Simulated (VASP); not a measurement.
# PtSO in VASP: notebook

PtSO is run at these levels: PBE, r2SCAN; tasks: single point.

Everything below comes from runs of VASP 6.6.1. Logs are shortened: lines on timing, memory, paths and dates and some standing lists are left out, and cuts for length are marked.

## 1. The cell of the first run

The cell holds a slab with vacuum, 3 atoms: a = 3.343 Å, b = 3.343 Å, c = 29.108 Å, α = 90.00°, β = 90.00°, γ = 120.00°.

## 2. Single point, PBE

INCAR reads:

```
SYSTEM = PtSO
PREC = Accurate
ENCUT = 520
EDIFF = 1E-6
ISMEAR = 0
SIGMA = 0.01
LREAL = .False.
LASPH = .True.
NELM = 100
ALGO = Normal
ISIF = 2
LWAVE = .False.
LCHARG = .True.
LDIPOL = .True.
IDIPOL = 3
DIPOL = 0.5 0.5 0.309
GGA = PE
LELF = .True.
LVHAR = .True.
LVACPOTAV = .True.
NBANDS = 18
```

KPOINTS reads:

```
regular mesh
0
Gamma
  6 6 1
  0 0 0
```

POSCAR reads:

```
PtSO
1.0
    3.3429149168      0.0000000000      0.0000000000
   -1.6714574584      2.8950492407      0.0000000000
    0.0000000000      0.0000000000     29.1078253048
Pt O S
1 1 1
Direct
    0.0000000000      0.0000000000      0.3119033094
    0.3333333333      0.6666666667      0.3450409456
    0.6666666667      0.3333333333      0.2706413587
```

Potentials or basis: VASP PAW PBE potentials, release 64 (Pt, O, S).

Run with:

```sh
$ cat potpaw_PBE.64/Pt/POTCAR potpaw_PBE.64/O/POTCAR potpaw_PBE.64/S/POTCAR > POTCAR
$ mpirun -np 1 vasp_std > vasp.out
```

OUTCAR:

```text
SYSTEM = PtSO
   PREC = Accurate
   ENCUT = 520
   EDIFF = 1E-6
   ISMEAR = 0
   LREAL = .False.
   LASPH = .True.
   NELM = 100
   ISIF = 2
   GGA = PE

 ion  position               nearest neighbor table
   1  0.000  0.000  0.312-   2 2.16   2 2.16   2 2.16   3 2.27   3 2.27   3 2.27
   2  0.333  0.667  0.345-   1 2.16   1 2.16   1 2.16
   3  0.667  0.333  0.271-   1 2.27   1 2.27   1 2.27

  LATTYP: Found a hexagonal cell.
 ALAT       =     3.3429149168
 C/A-ratio  =     8.7073186214

  Lattice vectors:

 A1 = (   3.3429149168,   0.0000000000,   0.0000000000)
 A2 = (  -1.6714574584,   2.8950492407,   0.0000000000)
 A3 = (   0.0000000000,   0.0000000000,  29.1078253048)

Analysis of symmetry for initial positions (statically):
=====================================================================
 Subroutine PRICEL returns:
 Original cell was already a primitive cell.

 Routine SETGRP: Setting up the symmetry group for a
 hexagonal supercell.

 Subroutine GETGRP returns: Found  6 space group operations
 (whereof  6 operations were pure point group operations)
 out of a pool of 24 trial point group operations.

The static configuration has the point symmetry C_3v.

Analysis of symmetry for dynamics (positions and initial velocities):
=====================================================================
 Subroutine PRICEL returns:
 Original cell was already a primitive cell.

 Routine SETGRP: Setting up the symmetry group for a
 hexagonal supercell.

 Subroutine GETGRP returns: Found  6 space group operations
 (whereof  6 operations were pure point group operations)
 out of a pool of 24 trial point group operations.

The dynamic configuration has the point symmetry C_3v.

 Subroutine INISYM returns: Found  6 space group operations
 (whereof  6 operations are pure point group operations),
 and found     1 'primitive' translations

----------------------------------------------------------------------------------------

                                     Primitive cell

  volume of cell :     281.7027

  direct lattice vectors                    reciprocal lattice vectors
     3.342914917  0.000000000  0.000000000     0.299140129  0.172708634  0.000000000
    -1.671457458  2.895049241  0.000000000     0.000000000  0.345417268  0.000000000
     0.000000000  0.000000000 29.107825305     0.000000000  0.000000000  0.034355023

  length of vectors
     3.342914917  3.342914917 29.107825305     0.345417268  0.345417268  0.034355023

  position of ions in fractional coordinates (direct lattice)
[... 67 lines left out ...]
   IBRION =     -1    ionic relax: 0-MD 1-quasi-New 2-CG
   NFREE  =      0    steps in history (QN), initial steepest desc. (CG)
   ISIF   =      2    stress and relaxation
   ISYM   =      2    0-nonsym 1-usesym 2-fastsym
   POTIM  = 0.5000    time-step for ionic-motion
   TEBEG  =    0.0;   TEEND  =   0.0 temperature during run
   PSTRESS=    0.0 pullay stress
   NELECT =      22.0000    total number of electrons
   NUPDOWN=      -1.0000    fix difference up-down
   EMIN   =  10.00;   EMAX   =-10.00  energy-range for DOS
   EFERMI =   0.00;   METHOD = LEGACY
   ISMEAR =     0;   SIGMA  =   0.01  broadening in eV -4-tet -1-fermi 0-gaus
   EFERMI_NEDOS =   21; number of points for ismear=-14 and -15
   IALGO  =     38    algorithm
   IMIX   =      4    mixing-type and parameters
     AMIX     =   0.40;   BMIX     =  1.00
     AMIX_MAG =   1.60;   BMIX_MAG =  1.00
  volume/ion in A,a.u.               =      93.90       633.67
  Fermi-wavevector in a.u.,A,eV,Ry     =   0.699765  1.322364  6.662374  0.489671
  Thomas-Fermi vector in A             =   1.783733
   LORBIT       =      0    0 simple, 1 ext, 2 COOP (PROOUT), +10 PAW based schemes
   GGA     = PE    functional components
   LHFCALC =     F    Hartree Fock is set to
   AEXX    =    0.0000 exact exchange contribution
   IVDW    =     0    specifies the selected vdW correction
   LEPSILON=     F    determine dielectric tensor
   LRPA    =     F    only Hartree local field effects (RPA)
 non-spin polarized calculation
 Gauss-broadening in eV      SIGMA  =   0.01
  energy-cutoff  :      520.00
  volume of cell :      281.70
 maximum number of plane-waves:      7645
 NGX is ok and might be reduce to    28
   NGX = 13   NGY = 13   NGZ =109

 number of electron      21.9999998 magnetization

 dipolmoment           0.000000      0.000000      0.117636 electrons x Angstroem

 Free energy of the ion-electron system (eV)
  ---------------------------------------------------
  ext. energy  EPLUGINS =         0.00000000
  ---------------------------------------------------
  free energy    TOTEN  =       -16.17229560 eV

  energy without entropy =      -16.17229560  energy(sigma->0) =      -16.17229560

 E-fermi :  -4.6318     XC(G=0):  -2.1164

 val. band max:       -4.6823260659   @ k =   0.1667  -0.0000   0.0000
 cond. band min:      -3.3946783480   @ k =   0.3333   0.3333   0.0000
 fundamental gap:      1.2876477180
 Fermi energy:        -4.6317649751

 k-point     1 :       0.0000    0.0000    0.0000
  band No.  band energies     occupation
      1     -22.2282      2.00000
      2     -18.5886      2.00000
      3     -11.0283      2.00000
      4     -11.0283      2.00000
      5     -10.5232      2.00000
      6      -7.6902      2.00000
[... 124 lines left out ...]
      5      -9.7328      2.00000
      6      -8.6783      2.00000
[... 10 lines left out ...]
     17       5.4539      0.00000
     18       6.5751      0.00000

------------------------ aborting loop because EDIFF is reached ----------------------------------------

  FORCE on cell =-STRESS in cart. coord.  units (eV):
  Direction    XX          YY          ZZ          XY          YZ          ZX
  --------------------------------------------------------------------------------------
  -------------------------------------------------------------------------------------
  Total        1.3034247      1.3034247      0.4804456      0.0000000      0.0000000      0.0000000
  in kB        7.4131963      7.4131963      2.7325223      0.0000000      0.0000000      0.0000000
  external PRESSURE =       5.8529716 kB  Pullay stress =       0.0000000 kB

 VOLUME and BASIS-vectors are now :
 -----------------------------------------------------------------------------
  energy-cutoff  :      520.00
  volume of cell :      281.70
      direct lattice vectors                 reciprocal lattice vectors
     3.342914917  0.000000000  0.000000000     0.299140129  0.172708634  0.000000000
    -1.671457458  2.895049241  0.000000000     0.000000000  0.345417268  0.000000000
     0.000000000  0.000000000 29.107825305     0.000000000  0.000000000  0.034355023

 POSITION                                       TOTAL-FORCE (eV/Angst)
 -----------------------------------------------------------------------------------
      0.00000      0.00000      9.07883         0.000000     -0.000000     -0.119650
     -0.00000      1.93003     10.04339        -0.000000      0.000000      0.305903
      1.67146      0.96502      7.87778         0.000000     -0.000000     -0.186253
 -----------------------------------------------------------------------------------
    total drift:                               -0.000000     -0.000000     -0.000148

  FREE ENERGIE OF THE ION-ELECTRON SYSTEM (eV)
  ---------------------------------------------------
  free  energy   TOTEN  =       -16.1722956046 eV

  energy  without entropy=      -16.1722956046  energy(sigma->0) =      -16.17229560

 vacuum level on the upper side and lower side of the slab         3.049         0.850
```

OSZICAR:

```text
N       E                     dE             d eps       ncg     rms          rms(c)
DAV:   1     0.184266074951E+03    0.18427E+03   -0.71697E+03   252   0.873E+02
DAV:   2     0.427677126788E+01   -0.17999E+03   -0.16629E+03   404   0.172E+02
DAV:   3    -0.190982732402E+02   -0.23375E+02   -0.23145E+02   322   0.826E+01
[... 16 lines left out ...]
DAV:  20    -0.161722884531E+02   -0.58922E-05   -0.53321E-07   248   0.329E-03    0.105E-03
DAV:  21    -0.161722920069E+02   -0.35538E-05   -0.28530E-07   236   0.271E-03    0.372E-04
DAV:  22    -0.161722941992E+02   -0.21923E-05   -0.85965E-08   234   0.106E-03    0.255E-04
DAV:  23    -0.161722952363E+02   -0.10371E-05   -0.33456E-08   248   0.658E-04    0.228E-04
DAV:  24    -0.161722956046E+02   -0.36832E-06   -0.88149E-09   260   0.352E-04
   1 F= -.16172296E+02 E0= -.16172296E+02  d E =-.742790E-14
```

Wall time 72 s (1 thread of Intel Xeon Platinum 8375C at 2.90GHz (Ice Lake), shared host); peak memory 0.43 GiB.

Results:

```yaml
Free_energy: -16.1723 eV
Largest_force: 0.306 eV/Å
Band_gap_on_the_k_mesh: 1.29 eV, indirect (least direct gap 1.63 eV)
```

Forces on the atoms (eV/Å):
```
Pt   0.000  0.000 -0.120
O    0.000  0.000  0.306
S    0.000  0.000 -0.186
```

Levels at points of the mesh, in eV from the valence-band top:
```csv
k point,band 9,band 10,band 11,band 12,band 13,band 14
"(0.00, 0.00, 0.00)",-1.08,-1.08,-0.36,3.33,3.33,4.62
"(0.50, 0.00, 0.00)",-2.04,-1.74,-1.15,2.41,3.00,5.91
```

Caveat: spin-orbit coupling is left out, which moves the levels of the heavy elements.

## 3. Single point, PBE

INCAR reads:

```
ALGO = Normal
DIPOL = 0.5 0.5 0.309
EDIFF = 1E-6
ENCUT = 520
GGA = PE
IDIPOL = 3
ISIF = 2
ISMEAR = 0
LASPH = True
LCHARG = False
LDIPOL = True
LREAL = False
LWAVE = False
NBANDS = 18
NELM = 80
PREC = Accurate
SIGMA = 0.01
```

KPOINTS reads:

```
k-points
0
Gamma
  6 6 1
```

POSCAR is that of step 2.

Potentials or basis: VASP PAW PBE potentials, release 64 (Pt, O, S).

Run with:

```sh
$ cat potpaw_PBE.64/Pt/POTCAR potpaw_PBE.64/O/POTCAR potpaw_PBE.64/S/POTCAR > POTCAR
$ mpirun -np 1 vasp_std > vasp.out
```

It took 71 s on 1 thread of Intel Xeon Platinum 8375C at 2.90GHz (Ice Lake), shared host; peak memory 0.43 GiB.

Results (log left out):

| Quantity | Value |
| --- | --- |
| Free energy | -16.1723 eV |
| Largest force | 0.306 eV/Å |
| Band gap on the k mesh | 1.29 eV, indirect (least direct gap 1.63 eV) |

Forces in eV/Å, atoms in the order of the input:
```
Pt   0.000  0.000 -0.120
O    0.000  0.000  0.306
S    0.000  0.000 -0.186
```

Levels at points of the mesh, in eV from the valence-band top:
```tsv
k point	band 8	band 9	band 10	band 11	band 12	band 13	band 14	band 15
(0.00, 0.00, 0.00)	-1.61	-1.08	-1.08	-0.36	3.33	3.33	4.62	5.67
(0.50, 0.00, 0.00)	-2.46	-2.04	-1.74	-1.15	2.41	3.00	5.91	7.27
```

Caveat: spin-orbit coupling is left out, which moves the levels of the heavy elements.

## 4. Single point, r2SCAN

POSCAR is that of step 3.

INCAR.step1 reads:

```
SYSTEM = PtSO
ALGO = Normal
DIPOL = 0.5 0.5 0.309
EDIFF = 1E-4
ENCUT = 520
GGA = PE
IDIPOL = 3
ISMEAR = 0
LASPH = .TRUE.
LCHARG = .FALSE.
LDIPOL = .TRUE.
LREAL = .FALSE.
LWAVE = .TRUE.
NBANDS = 18
NELM = 100
PREC = Accurate
SIGMA = 0.01
```

INCAR.step2 reads:

```
SYSTEM = PtSO
ALGO = Normal
DIPOL = 0.5 0.5 0.309
EDIFF = 1E-6
ENCUT = 520
IDIPOL = 3
ISIF = 2
ISMEAR = 0
ISTART = 1
LASPH = .TRUE.
LCHARG = .TRUE.
LDIPOL = .TRUE.
LELF = .TRUE.
LMIXTAU = .TRUE.
LREAL = .FALSE.
LVACPOTAV = .TRUE.
LVHAR = .TRUE.
LWAVE = .FALSE.
METAGGA = R2SCAN
NBANDS = 18
NELM = 100
PREC = Accurate
SIGMA = 0.01
```

KPOINTS reads:

```
k-points
0
G
  6 6 1
  0 0 0
```

Run with:

```sh
$ cat potpaw_PBE.64/Pt/POTCAR potpaw_PBE.64/O/POTCAR potpaw_PBE.64/S/POTCAR > POTCAR
$ cp INCAR.step1 INCAR
$ mpirun -np 1 vasp_std > vasp.out
$ cp INCAR.step2 INCAR
$ mpirun -np 1 vasp_std > vasp.out
```

It took 3.3 min on 1 thread of Intel Xeon Platinum 8375C at 2.90GHz (Ice Lake), shared host; peak memory 0.47 GiB.

It converged, with:

| Item | Value |
| --- | --- |
| Free energy | -66.6102 eV |
| Largest force | 0.061 eV/Å |
| Band gap on the k mesh | 1.50 eV, indirect (least direct gap 1.88 eV) |

Forces on the atoms (eV/Å):
```
Pt   0.000  0.000 -0.047
O    0.000  0.000  0.061
S    0.000  0.000 -0.014
```

Levels at points of the mesh, in eV from the valence-band top:
```tsv
k point	band 8	band 9	band 10	band 11	band 12	band 13	band 14	band 15
(0.00, 0.00, 0.00)	-1.61	-1.05	-1.05	-0.36	3.60	3.60	5.34	6.06
(0.50, 0.00, 0.00)	-2.53	-2.13	-1.83	-1.15	2.66	3.26	6.42	7.93
```

Caveat: the PAW data sets were made with another functional, which shifts forces and pressure a little; spin-orbit coupling is left out, which moves the levels of the heavy elements.
